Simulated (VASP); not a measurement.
A run of VASP 6.6.1:

The input INCAR:

```
SYSTEM = GaMo
  PREC = Accurate
  ENCUT = 600
  EDIFF = 1E-6
  ISMEAR = 0
  SIGMA = 0.2
  LREAL = .False.
  LASPH = .True.
  NELM = 60
  ALGO = Normal
  ISIF = 3
  LWAVE = .False.
  LCHARG = .False.
  GGA = PE
  IBRION = 2
  NSW = 36
  EDIFFG = -0.08
```

The input KPOINTS:

```
Automatic mesh
0
Gamma
  5 5 5
  0 0 0
```

POSCAR

```
GaMo
1.0
    0.0000000000      3.3834976700      3.3834976700
    3.3834976700      0.0000000000      3.3834976700
    3.3834976700      3.3834976700      0.0000000000
Ga Mo
2 2
Direct
    0.0000000000      0.0000000000      0.0000000000
    0.2500000000      0.2500000000      0.2500000000
    0.7500000000      0.7500000000      0.7500000000
    0.5000000000      0.5000000000      0.5000000000
```

Potentials or basis: VASP PAW PBE potentials, release 64 (Ga_d, Mo_sv).

Run with:

```sh
$ cat potpaw_PBE.64/Ga_d/POTCAR potpaw_PBE.64/Mo_sv/POTCAR > POTCAR
$ mpirun -np 1 vasp_std > vasp.out
```

Hardware: 1 thread of Intel Xeon 8481C, on a shared host.

Q: Estimate the wall time of this run.

A: It took 61 s on 1 thread of Intel Xeon 8481C, with other jobs on the host, peak memory 0.26 GiB. Counts: scf iterations 42, k points 10, ion steps 4.
